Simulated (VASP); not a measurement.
# SnTeS in VASP: further runs, part 2 of 2

VASP 6.6.1.

### 3 Single point, PBE

The input, INCAR:

```
SYSTEM = SnTeS
PREC = Accurate ; ENCUT = 520
EDIFF = 1E-7 ; ISMEAR = -1
SIGMA = 0.02 ; LREAL = .False.
LASPH = .True. ; NELM = 60
ALGO = Normal ; ISIF = 2
LWAVE = .False. ; LCHARG = .True.
LDIPOL = .True. ; IDIPOL = 3
DIPOL = 0.5 0.5 0.282 ; GGA = PE
LELF = .True. ; LVHAR = .True.
LVACPOTAV = .True. ; NBANDS = 20
```

The input, KPOINTS:

```
regular mesh
0
Gamma
  6 6 1
  0 0 0
```

The input, POSCAR:

```
SnTeS
1.0
    3.6571933888      0.0000000000      0.0000000000
   -1.8285966944      3.1672223813      0.0000000000
    0.0000000000      0.0000000000     31.9115321467
Sn S Te
1 1 1
Direct
    0.3333333333      0.6666666667      0.2908480568
    0.6666666667      0.3333333333      0.3383760047
    0.6666666667      0.3333333333      0.2168650538
```

Potentials or basis: VASP PAW PBE potentials, release 64 (Sn_d, S, Te).

Run with:

```bash
cat potpaw_PBE.64/Sn_d/POTCAR potpaw_PBE.64/S/POTCAR potpaw_PBE.64/Te/POTCAR > POTCAR
mpirun -np 1 vasp_std > vasp.out
```

OUTCAR:

```text
SYSTEM = SnTeS
   PREC = Accurate
   ENCUT = 520
   EDIFF = 1E-7
   ISMEAR = -1
   LREAL = .False.
   LASPH = .True.
   NELM = 60
   ISIF = 2
   GGA = PE

 ion  position               nearest neighbor table
   1  0.333  0.667  0.291-   2 2.60   2 2.60   2 2.60   3 3.17   3 3.17   3 3.17
   2  0.667  0.333  0.338-   1 2.60   1 2.60   1 2.60
   3  0.667  0.333  0.217-   1 3.17   1 3.17   1 3.17

  LATTYP: Found a hexagonal cell.
 ALAT       =     3.6571933888
 C/A-ratio  =     8.7256890063

  Lattice vectors:

 A1 = (   3.6571933888,   0.0000000000,   0.0000000000)
 A2 = (  -1.8285966944,   3.1672223813,   0.0000000000)
 A3 = (   0.0000000000,   0.0000000000,  31.9115321467)

Analysis of symmetry for initial positions (statically):
=====================================================================
 Subroutine PRICEL returns:
 Original cell was already a primitive cell.

 Routine SETGRP: Setting up the symmetry group for a
 hexagonal supercell.

 Subroutine GETGRP returns: Found  6 space group operations
 (whereof  6 operations were pure point group operations)
 out of a pool of 24 trial point group operations.

The static configuration has the point symmetry C_3v.

Analysis of symmetry for dynamics (positions and initial velocities):
=====================================================================
 Subroutine PRICEL returns:
 Original cell was already a primitive cell.

 Routine SETGRP: Setting up the symmetry group for a
 hexagonal supercell.

 Subroutine GETGRP returns: Found  6 space group operations
 (whereof  6 operations were pure point group operations)
 out of a pool of 24 trial point group operations.

The dynamic configuration has the point symmetry C_3v.

 Subroutine INISYM returns: Found  6 space group operations
 (whereof  6 operations are pure point group operations),
 and found     1 'primitive' translations

----------------------------------------------------------------------------------------

                                     Primitive cell

  volume of cell :     369.6359

  direct lattice vectors                    reciprocal lattice vectors
     3.657193389  0.000000000  0.000000000     0.273433722  0.157867033  0.000000000
    -1.828596694  3.167222381  0.000000000     0.000000000  0.315734066  0.000000000
     0.000000000  0.000000000 31.911532147     0.000000000  0.000000000  0.031336634

  length of vectors
     3.657193389  3.657193389 31.911532147     0.315734066  0.315734066  0.031336634

  position of ions in fractional coordinates (direct lattice)
     0.333333333  0.666666667  0.290848057
     0.666666667  0.333333333  0.338376005
     0.666666667  0.333333333  0.216865054

  ion indices of the primitive-cell ions
   primitive index   ion index
                 1           1
                 2           2
                 3           3

----------------------------------------------------------------------------------------

 KPOINTS: regular mesh

Automatic generation of k-mesh.
 Grid dimensions read from file:
 generate k-points for:    6    6    1

 Generating k-lattice:

  Cartesian coordinates                     Fractional coordinates (reciprocal lattice)
     0.045572287  0.026311172  0.000000000     0.166666667  0.000000000  0.000000000
     0.000000000  0.052622344  0.000000000     0.000000000  0.166666667  0.000000000
     0.000000000  0.000000000  0.031336634     0.000000000  0.000000000  1.000000000

  Length of vectors
     0.052622344  0.052622344  0.031336634

  Shift w.r.t. Gamma in fractional coordinates (k-lattice)
     0.000000000  0.000000000  0.000000000

 Subroutine IBZKPT returns following result:
 ===========================================

 Found      7 irreducible k-points:

 Following reciprocal coordinates:
            Coordinates               Weight
  0.000000  0.000000  0.000000      1.000000
  0.166667  0.000000  0.000000      6.000000
  0.333333  0.000000  0.000000      6.000000
  0.500000  0.000000  0.000000      3.000000
  0.166667  0.166667  0.000000      6.000000
  0.333333  0.166667  0.000000     12.000000
  0.333333  0.333333  0.000000      2.000000
   k-points           NKPTS =      7   k-points in BZ     NKDIM =      7   number of bands    NBANDS=     20
   number of dos      NEDOS =    301   number of ions     NIONS =      3
   total plane-waves  NPLWV = 188160
   dimension x,y,z NGX =    28 NGY =   28 NGZ =  240
   dimension x,y,z NGXF=    56 NGYF=   56 NGZF=  480
   ions per type =               1   1   1
   NGX,Y,Z   is equivalent  to a cutoff of  12.73, 12.73, 12.50 a.u.
   NGXF,Y,Z  is equivalent  to a cutoff of  25.46, 25.46, 25.01 a.u.
 SYSTEM =  SnTeS
   PREC   = accura    normal or accurate (medium, high low for compatibility)
   ISTART =      0    job   : 0-new  1-cont  2-samecut
   ICHARG =      2    charge: 1-file 2-atom 10-const
   ISPIN  =      1    spin polarized calculation?
   LNONCOLLINEAR =      F non collinear calculations
   LSORBIT =      F    spin-orbit coupling
   LASPH  =      T    aspherical Exc in radial PAW
   ENCUT  =  520.0 eV  38.22 Ry    6.18 a.u.   6.80  6.80 59.33*2*pi/ulx,y,z
   NELM   =     60;   NELMIN=  2; NELMDL= -5     # of ELM steps
   EDIFF  = 0.1E-06   stopping-criterion for ELM
   LREAL  =      F    real-space projection
   EDIFFG = 0.1E-05   stopping-criterion for IOM
   NSW    =      0    number of steps for IOM
   IBRION =     -1    ionic relax: 0-MD 1-quasi-New 2-CG
   NFREE  =      0    steps in history (QN), initial steepest desc. (CG)
   ISIF   =      2    stress and relaxation
   ISYM   =      2    0-nonsym 1-usesym 2-fastsym
   POTIM  = 0.5000    time-step for ionic-motion
   TEBEG  =    0.0;   TEEND  =   0.0 temperature during run
   PSTRESS=    0.0 pullay stress
   NELECT =      26.0000    total number of electrons
   NUPDOWN=      -1.0000    fix difference up-down
   EMIN   =  10.00;   EMAX   =-10.00  energy-range for DOS
   EFERMI =   0.00;   METHOD = LEGACY
   ISMEAR =    -1;   SIGMA  =   0.02  broadening in eV -4-tet -1-fermi 0-gaus
   EFERMI_NEDOS =   21; number of points for ismear=-14 and -15
   IALGO  =     38    algorithm
   IMIX   =      4    mixing-type and parameters
     AMIX     =   0.40;   BMIX     =  1.00
     AMIX_MAG =   1.60;   BMIX_MAG =  1.00
  volume/ion in A,a.u.               =     123.21       831.48
  Fermi-wavevector in a.u.,A,eV,Ry     =   0.675784  1.277047  6.213563  0.456684
  Thomas-Fermi vector in A             =   1.752903
   LORBIT       =      0    0 simple, 1 ext, 2 COOP (PROOUT), +10 PAW based schemes
   GGA     = PE    functional components
   LHFCALC =     F    Hartree Fock is set to
   AEXX    =    0.0000 exact exchange contribution
   IVDW    =     0    specifies the selected vdW correction
   LEPSILON=     F    determine dielectric tensor
   LRPA    =     F    only Hartree local field effects (RPA)
 non-spin polarized calculation
  energy-cutoff  :      520.00
  volume of cell :      369.64
 maximum number of plane-waves:      9993
 NGX is ok and might be reduce to    28
   NGX = 13   NGY = 13   NGZ =119

 dipolmoment           0.000000      0.000000     -0.033807 electrons x Angstroem

 number of electron      25.9999996 magnetization

 dipolmoment           0.000000      0.000000      0.036764 electrons x Angstroem

 Free energy of the ion-electron system (eV)
  ---------------------------------------------------
  ext. energy  EPLUGINS =         0.00000000
  ---------------------------------------------------
  free energy    TOTEN  =       -11.01685115 eV

  energy without entropy =      -11.00966278  energy(sigma->0) =      -11.01325696

 E-fermi :  -2.8815     XC(G=0):  -2.4386

 val. band max:       -2.9214359438   @ k =   0.3333   0.1667   0.0000
 cond. band min:      -2.8797106328   @ k =   0.5000   0.0000   0.0000
 fundamental gap:      0.0417253110
 Fermi energy:        -2.8814866200

 k-point     1 :       0.0000    0.0000    0.0000
  band No.  band energies     occupation
      1     -24.4156      2.00000
      2     -24.4156      2.00000
      3     -24.3508      2.00000
      4     -24.3313      2.00000
      5     -24.3313      2.00000
      6     -16.7217      2.00000
[... 150 lines left out ...]
     19       5.0479      0.00000
     20       5.4057      0.00000

------------------------ aborting loop because EDIFF is reached ----------------------------------------

 vacuum level on the upper side and lower side of the slab       (xc-potential included)         0.088        -0.301

  FORCE on cell =-STRESS in cart. coord.  units (eV):
  Direction    XX          YY          ZZ          XY          YZ          ZX
  --------------------------------------------------------------------------------------
  -------------------------------------------------------------------------------------
  Total        0.1410083      0.1410083      1.4198901     -0.0000000      0.0000000      0.0000000
  in kB        0.6111968      0.6111968      6.1544773     -0.0000000      0.0000000      0.0000000
  external PRESSURE =       2.4589570 kB  Pullay stress =       0.0000000 kB

 VOLUME and BASIS-vectors are now :
 -----------------------------------------------------------------------------
  energy-cutoff  :      520.00
  volume of cell :      369.64
      direct lattice vectors                 reciprocal lattice vectors
     3.657193389  0.000000000  0.000000000     0.273433722  0.157867033  0.000000000
    -1.828596694  3.167222381  0.000000000     0.000000000  0.315734066  0.000000000
     0.000000000  0.000000000 31.911532147     0.000000000  0.000000000  0.031336634

 POSITION                                       TOTAL-FORCE (eV/Angst)
 -----------------------------------------------------------------------------------
     -0.00000      2.11148      9.28141        -0.000000      0.000000      0.088497
      1.82860      1.05574     10.79810         0.000000     -0.000000      0.317465
      1.82860      1.05574      6.92050         0.000000     -0.000000     -0.405962
 -----------------------------------------------------------------------------------
    total drift:                               -0.000001      0.000000      0.000125

  FREE ENERGIE OF THE ION-ELECTRON SYSTEM (eV)
  ---------------------------------------------------
  free  energy   TOTEN  =       -11.0168511473 eV

  energy  without entropy=      -11.0096627764  energy(sigma->0) =      -11.01325696

 vacuum level on the upper side and lower side of the slab         2.767         2.193
```

It took 64 s on 1 thread of AMD EPYC 9R45 (Zen 5), shared host; peak memory 0.44 GiB.

What came out:

```
Free energy                     : -11.0169 eV
Largest force                   : 0.406 eV/Å
Band gap on the k mesh          : zero (band 13 reaches -1.34 eV, above the bottom of band 14 at -3.11 eV)
Work function of the upper face : 5.65 eV
Work function of the lower face : 5.07 eV
```

Forces in eV/Å, atoms in the order of the input:
```
Sn   0.000  0.000  0.088
S    0.000  0.000  0.317
Te   0.000  0.000 -0.406
```

Caveat: spin-orbit coupling is left out, which moves the levels of the heavy elements.

### 4 Single point, r2SCAN

POSCAR is that of step 3.

The input, INCAR.step1:

```
PREC = Accurate
ENCUT = 520
ISMEAR = -1
SIGMA = 0.02
LREAL = F
LASPH = T
NELM = 60
LDIPOL = T
IDIPOL = 3
DIPOL = 0.5 0.5 0.282
NBANDS = 20
GGA = PE
ALGO = Normal
EDIFF = 1E-4
LWAVE = T
LCHARG = F
```

The input, INCAR.step2:

```
PREC = Accurate
ENCUT = 520
EDIFF = 1E-7
ISMEAR = -1
SIGMA = 0.02
LREAL = F
LASPH = T
NELM = 60
ALGO = Normal
ISIF = 2
LWAVE = F
LCHARG = F
LDIPOL = T
IDIPOL = 3
DIPOL = 0.5 0.5 0.282
METAGGA = R2SCAN
LMIXTAU = T
NBANDS = 20
ISTART = 1
```

The input, KPOINTS:

```
Automatic mesh
0
Gamma
  6 6 1
```

Potentials or basis: VASP PAW PBE potentials, release 64 (Sn_d, S, Te).

Run with:

```bash
cat potpaw_PBE.64/Sn_d/POTCAR potpaw_PBE.64/S/POTCAR potpaw_PBE.64/Te/POTCAR > POTCAR
cp INCAR.step1 INCAR
mpirun -np 1 vasp_std > vasp.out
cp INCAR.step2 INCAR
mpirun -np 1 vasp_std > vasp.out
```

OUTCAR:

```text
PREC = Accurate
   ENCUT = 520
   EDIFF = 1E-7
   ISMEAR = -1
   LREAL = F
   LASPH = T
   NELM = 60
   ISIF = 2
   METAGGA = R2SCAN
   ISTART = 1

 ion  position               nearest neighbor table
   1  0.333  0.667  0.291-   2 2.60   2 2.60   2 2.60   3 3.17   3 3.17   3 3.17
   2  0.667  0.333  0.338-   1 2.60   1 2.60   1 2.60
   3  0.667  0.333  0.217-   1 3.17   1 3.17   1 3.17

  LATTYP: Found a hexagonal cell.
 ALAT       =     3.6571933888
 C/A-ratio  =     8.7256890063

  Lattice vectors:

 A1 = (   3.6571933888,   0.0000000000,   0.0000000000)
 A2 = (  -1.8285966944,   3.1672223813,   0.0000000000)
 A3 = (   0.0000000000,   0.0000000000,  31.9115321467)

Analysis of symmetry for initial positions (statically):
=====================================================================
 Subroutine PRICEL returns:
 Original cell was already a primitive cell.

 Routine SETGRP: Setting up the symmetry group for a
 hexagonal supercell.

 Subroutine GETGRP returns: Found  6 space group operations
 (whereof  6 operations were pure point group operations)
 out of a pool of 24 trial point group operations.

The static configuration has the point symmetry C_3v.

Analysis of symmetry for dynamics (positions and initial velocities):
=====================================================================
 Subroutine PRICEL returns:
 Original cell was already a primitive cell.

 Routine SETGRP: Setting up the symmetry group for a
 hexagonal supercell.

 Subroutine GETGRP returns: Found  6 space group operations
 (whereof  6 operations were pure point group operations)
 out of a pool of 24 trial point group operations.

The dynamic configuration has the point symmetry C_3v.

 Subroutine INISYM returns: Found  6 space group operations
[... 98 lines left out ...]
   IALGO  =     38    algorithm
   IMIX   =      4    mixing-type and parameters
     AMIX     =   0.40;   BMIX     =  1.00
     AMIX_MAG =   1.60;   BMIX_MAG =  1.00
  volume/ion in A,a.u.               =     123.21       831.48
  Fermi-wavevector in a.u.,A,eV,Ry     =   0.675784  1.277047  6.213563  0.456684
  Thomas-Fermi vector in A             =   1.752903
   LORBIT       =      0    0 simple, 1 ext, 2 COOP (PROOUT), +10 PAW based schemes
   METAGGA = R2SCAN    functional components
   LHFCALC =     F    Hartree Fock is set to
   AEXX    =    0.0000 exact exchange contribution
   IVDW    =     0    specifies the selected vdW correction
   LEPSILON=     F    determine dielectric tensor
   LRPA    =     F    only Hartree local field effects (RPA)
 non-spin polarized calculation
  energy-cutoff  :      520.00
  volume of cell :      369.64
 maximum number of plane-waves:      9993
 NGX is ok and might be reduce to    28
   NGX = 13   NGY = 13   NGZ =119

 number of electron      25.9999996 magnetization

 dipolmoment           0.000000      0.000000      0.034420 electrons x Angstroem

 Free energy of the ion-electron system (eV)
  ---------------------------------------------------
  ext. energy  EPLUGINS =         0.00000000
  ---------------------------------------------------
  free energy    TOTEN  =       -58.01485365 eV

  energy without entropy =      -58.00660299  energy(sigma->0) =      -58.01072832

 E-fermi :  -2.9805     XC(G=0):  -2.4577

 val. band max:       -3.0058706782   @ k =   0.3333   0.1667   0.0000
 cond. band min:      -2.7401059723   @ k =   0.3333   0.0000   0.0000
 fundamental gap:      0.2657647059
 Fermi energy:        -2.9805459639

 k-point     1 :       0.0000    0.0000    0.0000
  band No.  band energies     occupation
      1     -25.3456      2.00000
      2     -25.3456      2.00000
      3     -25.2641      2.00000
      4     -25.2515      2.00000
      5     -25.2515      2.00000
      6     -17.5834      2.00000
[... 150 lines left out ...]
     19       5.4111      0.00000
     20       5.7557      0.00000

------------------------ aborting loop because EDIFF is reached ----------------------------------------

 vacuum level on the upper side and lower side of the slab       (xc-potential included)         0.260        -0.270

  FORCE on cell =-STRESS in cart. coord.  units (eV):
  Direction    XX          YY          ZZ          XY          YZ          ZX
  --------------------------------------------------------------------------------------
  -------------------------------------------------------------------------------------
  Total       -0.0504127     -0.0504127      0.2252943      0.0000000      0.0000000      0.0000000
  in kB       -0.2185127     -0.2185127      0.9765324      0.0000000      0.0000000      0.0000000
  external PRESSURE =       0.1798357 kB  Pullay stress =       0.0000000 kB

 VOLUME and BASIS-vectors are now :
 -----------------------------------------------------------------------------
  energy-cutoff  :      520.00
  volume of cell :      369.64
      direct lattice vectors                 reciprocal lattice vectors
     3.657193389  0.000000000  0.000000000     0.273433722  0.157867033  0.000000000
    -1.828596694  3.167222381  0.000000000     0.000000000  0.315734066  0.000000000
     0.000000000  0.000000000 31.911532147     0.000000000  0.000000000  0.031336634

 POSITION                                       TOTAL-FORCE (eV/Angst)
 -----------------------------------------------------------------------------------
     -0.00000      2.11148      9.28141        -0.000000      0.000000      0.072793
      1.82860      1.05574     10.79810         0.000000      0.000000      0.020893
      1.82860      1.05574      6.92050         0.000000      0.000000     -0.093686
 -----------------------------------------------------------------------------------
    total drift:                                0.000001     -0.000001      0.001208

  FREE ENERGIE OF THE ION-ELECTRON SYSTEM (eV)
  ---------------------------------------------------
  free  energy   TOTEN  =       -58.0148536493 eV

  energy  without entropy=      -58.0066029851  energy(sigma->0) =      -58.01072832

 vacuum level on the upper side and lower side of the slab         2.750         2.211
```

OSZICAR.step1:

```text
N       E                     dE             d eps       ncg     rms          rms(c)
DAV:   1     0.170446114734E+03    0.17045E+03   -0.10424E+04   328   0.969E+02
DAV:   2     0.884940614129E+01   -0.16160E+03   -0.15668E+03   368   0.201E+02
DAV:   3    -0.106511695788E+02   -0.19501E+02   -0.19237E+02   356   0.819E+01
DAV:   4    -0.113577118973E+02   -0.70654E+00   -0.70409E+00   392   0.179E+01
DAV:   5    -0.113770559769E+02   -0.19344E-01   -0.19342E-01   416   0.296E+00    0.743E+00
DAV:   6    -0.111122741013E+02    0.26478E+00   -0.31778E+00   368   0.825E+00    0.525E+00
DAV:   7    -0.112055463797E+02   -0.93272E-01   -0.43949E+00   376   0.684E+00    0.249E+00
DAV:   8    -0.110144259149E+02    0.19112E+00   -0.16230E+00   340   0.417E+00    0.515E-01
DAV:   9    -0.110178404715E+02   -0.34146E-02   -0.85049E-02   356   0.160E+00    0.497E-01
DAV:  10    -0.110169728750E+02    0.86760E-03   -0.51300E-03   424   0.381E-01    0.467E-01
DAV:  11    -0.110171997188E+02   -0.22684E-03   -0.72931E-04   372   0.194E-01    0.218E-01
DAV:  12    -0.110166974151E+02    0.50230E-03   -0.26174E-03   428   0.344E-01    0.133E-01
DAV:  13    -0.110166950103E+02    0.24048E-05   -0.24661E-04   312   0.103E-01
   1 F= -.11016695E+02 E0= -.11013090E+02  d E =-.720950E-02
```

Run time: 4.3 min. Hardware: 1 thread of AMD EPYC 9R45 (Zen 5), shared host; peak memory 0.48 GiB.

What came out:

| Item | Value |
| --- | --- |
| Free energy | -58.0149 eV |
| Largest force | 0.094 eV/Å |
| Band gap on the k mesh | zero (band 13 reaches -1.39 eV, above the bottom of band 14 at -3.20 eV) |

Forces on the atoms (eV/Å):
```
Sn   0.000  0.000  0.073
S    0.000  0.000  0.021
Te   0.000  0.000 -0.094
```

Caveat: the PAW data sets were made with another functional, which shifts forces and pressure a little; spin-orbit coupling is left out, which moves the levels of the heavy elements.
